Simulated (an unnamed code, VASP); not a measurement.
Two plane-wave programs on Sn2Te3Se

```xyz
6
Lattice="10.5421 0.0000 0.0000 -5.2711 9.1298 0.0000 0.0000 0.0000 2.8625" Properties=species:S:1:pos:R:3 pbc="T T T"
Sn    0.0000    6.0865    1.4312
Sn    5.2711    3.0433    1.4312
Te    5.2711    0.0000    1.4312
Te   -2.6355    4.5649    1.4312
Te    2.6355    4.5649    1.4312
Se    0.0000    0.0000    1.4312
```

Alike in both runs: functional PBE; k mesh 3 × 3 × 6; occupations gaussian, width 0.1 eV; no spin polarisation.

The unnamed code relaxed the structure, and its values are those at the end. VASP's run is a single point on that final structure, the one shown.

|  | VASP | unnamed code |
| --- | --- | --- |
| version | VASP 6.6.1 | unnamed code |
| potentials or method | VASP PAW PBE potentials, release 64 (Sn_d, Te, Se) | scalar-relativistic, plane waves, PAW |
| plane-wave cutoff (eV) | 520 | 420 |
| valence electrons in the cell | 52 | 92 |

```csv
,VASP,unnamed code,unnamed code less VASP
gap on the k mesh at the Fermi level (eV),none,none,-
pressure (GPa),0.0,0.0,+0.01
```

A gap of «none» marks a metal or a gap that the smearing closes. With one functional, cell and mesh, what is left measures potentials, basis and numerics. VASP's potentials hold 52 valence electrons a cell and the unnamed code's 92, so a difference there can come from the potentials and not from the codes.

The k mesh is coarse, so the values compare programs but aren't converged. Spin-orbit coupling is off throughout.

Run times:

|  | unnamed code | VASP |
| --- | --- | --- |
| wall time | 140 s | not given |
| run on | 1 thread | 1 core |
| processor | Intel Xeon at 2.7 GHz | Intel Xeon 8259CL |
| launch command | `dft run input.yaml --threads 1 --pin off --max-ram 2560MiB --backend cpu --events-out ev --progress --plain --runs-dir out` | `mpirun -np 1 vasp_std > vasp.out` |

Each time is that of a single run on a shared host, so it is rough. The unnamed code's time covers its whole relaxation, of 6 steps. The unnamed code was a development build. These times show the scale of the cost.
